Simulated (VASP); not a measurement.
A run of VASP 6.6.1:

File POSCAR:

```
Li2O
1.0
    0.0000000000      2.3498940425      2.3498940425
    2.3498940425      0.0000000000      2.3498940425
    2.3498940425      2.3498940425      0.0000000000
O Li
1 2
Direct
    0.0000000000      0.0000000000      0.0000000000
    0.2500000000      0.2500000000      0.2500000000
    0.7500000000      0.7500000000      0.7500000000
```

Contents of INCAR.step1:

```
ALGO     = Normal         # electronic algorithm
EDIFF    = 1E-7           # SCF threshold, eV
EDIFFG   = -0.002         # ionic threshold
EFERMI   = MIDGAP       
ENCUT    = 1050           # plane-wave cutoff, eV
GGA_COMPAT= False        
IBRION   = 2              # ionic algorithm
ISIF     = 3              # what is computed and relaxed
ISMEAR   = 0              # smearing method
KPAR     = 4            
LASPH    = True           # aspherical terms in the spheres
LCHARG   = False          # write CHGCAR
LMIXTAU  = True         
LREAL    = False          # projectors in reciprocal space
LWAVE    = False          # write WAVECAR
METAGGA  = R2SCAN         # meta-GGA
NELM     = 120            # most SCF steps
NELMIN   = 4            
NSW      = 80             # ionic steps
POTIM    = 0.5            # step
PREC     = Accurate       # precision mode
SIGMA    = 0.03           # smearing width, eV
```

Contents of INCAR.step4:

```
ALGO     = Normal         # electronic algorithm
EDIFF    = 1E-7           # SCF threshold, eV
EFERMI   = MIDGAP       
ENCUT    = 1050           # plane-wave cutoff, eV
GGA_COMPAT= False        
ISIF     = 2              # what is computed and relaxed
ISMEAR   = 0              # smearing method
KPAR     = 4            
LASPH    = True           # aspherical terms in the spheres
LCHARG   = False          # write CHGCAR
LMIXTAU  = True         
LREAL    = False          # projectors in reciprocal space
LWAVE    = False          # write WAVECAR
METAGGA  = R2SCAN         # meta-GGA
NELM     = 120            # most SCF steps
PREC     = Accurate       # precision mode
SIGMA    = 0.03           # smearing width, eV
```

KPOINTS

```
Automatic mesh
0
Gamma
  10 10 10
  0 0 0
```

Potentials or basis: VASP PAW PBE potentials, release 64 (O, Li_sv).

Run with:

```bash
$ cat potpaw_PBE.64/O/POTCAR potpaw_PBE.64/Li_sv/POTCAR > POTCAR
$ cp INCAR.step1 INCAR
$ cp POSCAR.step1 POSCAR
$ mpirun -np 4 vasp_std > vasp.out
$ cp CONTCAR POSCAR
$ mpirun -np 4 vasp_std > vasp.out
$ cp CONTCAR POSCAR
$ mpirun -np 4 vasp_std > vasp.out
$ cp CONTCAR POSCAR
$ cp INCAR.step4 INCAR
$ mpirun -np 4 vasp_std > vasp.out
```

Hardware: 4 MPI ranks on Intel(R) Xeon(R) Platinum 8488C (Sapphire Rapids) (shared host).

Q: Estimate the wall time of this run.

A: Wall time 4 min on 4 MPI ranks on Intel(R) Xeon(R) Platinum 8488C (Sapphire Rapids) (shared host), peak memory 0.24 GiB a rank. Counts: k points 47, ion steps 8.
